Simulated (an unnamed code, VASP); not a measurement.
**Two plane-wave programs on LaHg2**

The input INCAR:

```
SYSTEM = LaHg2
ALGO = Normal ; EDIFF = 1E-8
ENCUT = 520 ; ISIF = 2
ISMEAR = -1 ; LASPH = .TRUE.
LCHARG = .FALSE. ; LEFG = .TRUE.
LREAL = .FALSE. ; LWAVE = .FALSE.
NBANDS = 24 ; NELM = 100
PREC = Accurate ; SIGMA = 0.08
```

The input KPOINTS:

```
k-points
0
G
  8 8 9
  0 0 0
```

POSCAR

```
LaHg2
1.0
    4.9414162308      0.0000000000      0.0000000000
   -2.4707081154      4.2793919866      0.0000000000
    0.0000000000      0.0000000000      3.6278259960
La Hg
1 2
Direct
    0.0000000000      0.0000000000      0.0000000000
    0.3333333333      0.6666666667      0.5000000000
    0.6666666667      0.3333333333      0.5000000000
```

Input for the unnamed code:

```yaml
crystal:
  lattice:
    - [4.9414162308, 0.0, 0.0]
    - [-2.4707081154, 4.2793919866, 0.0]
    - [0.0, 0.0, 3.627825996]
  atoms:
    - { symbol: La, position: [0.0, 0.0, 0.0] }
    - { symbol: Hg, position: [0.3333333333, 0.6666666667, 0.5] }
    - { symbol: Hg, position: [0.6666666667, 0.3333333333, 0.5] }
kpoints:
  mp_grid: { grid: [8, 8, 9] }
scf:
  occupations: { method: fermi_dirac, width: 0.08 }
hamiltonian:
  xc: lda
  pseudopotentials: { kind: paw }
output:
  forces: true
  stress: true
  eigenvalues: true
  efg: { contact_densities: true }
```

Change from the starting cell: volume scaled by 0.99, PAW files.

Alike in both runs: task electric field gradients; functional LDA; k mesh 8 × 8 × 9; occupations fermi-dirac, width 0.08 eV; no spin polarisation.

```csv
,VASP,unnamed code
version,VASP 6.6.1,unnamed code
potentials or method,"VASP PAW LDA potentials, release 64 (La, Hg)","PAW with the unnamed code's default frozen-core files, scalar-relativistic"
plane-wave cutoff (eV),520,420
valence electrons in the cell,35,51
```

|  | VASP | unnamed code | unnamed code less VASP |
| --- | --- | --- | --- |
| pressure (GPa) | -1.9 | -2.4 | -0.46 |
| traceless stress, the component that is largest in VASP (GPa) | -1.10 | -0.80 | +0.292 |
| size of Vzz on the site where it differs most (V/Å²) | 319.2 | 282.2 | -37.03 |

LDA's correlation is that of Perdew and Zunger in VASP and of Perdew and Wang (1992) in the unnamed code. VASP's potentials hold 35 valence electrons a cell and the unnamed code's 51, so a difference there can come from the potentials and not from the codes.

Spin-orbit coupling is off throughout.

Cost of the runs:

- unnamed code: 4.9 s of wall time on 1 thread of an Intel Xeon 6975P-C (Granite Rapids), started by `dft run input.yaml --threads 1 --pin off --max-ram 4096MiB --backend cpu --events-out ev --progress --plain --runs-dir out`.

Each run was timed once on a shared host, so it is rough. A run may also have computed things that aren't shown. The unnamed code was a development build. These times show the scale of the cost.
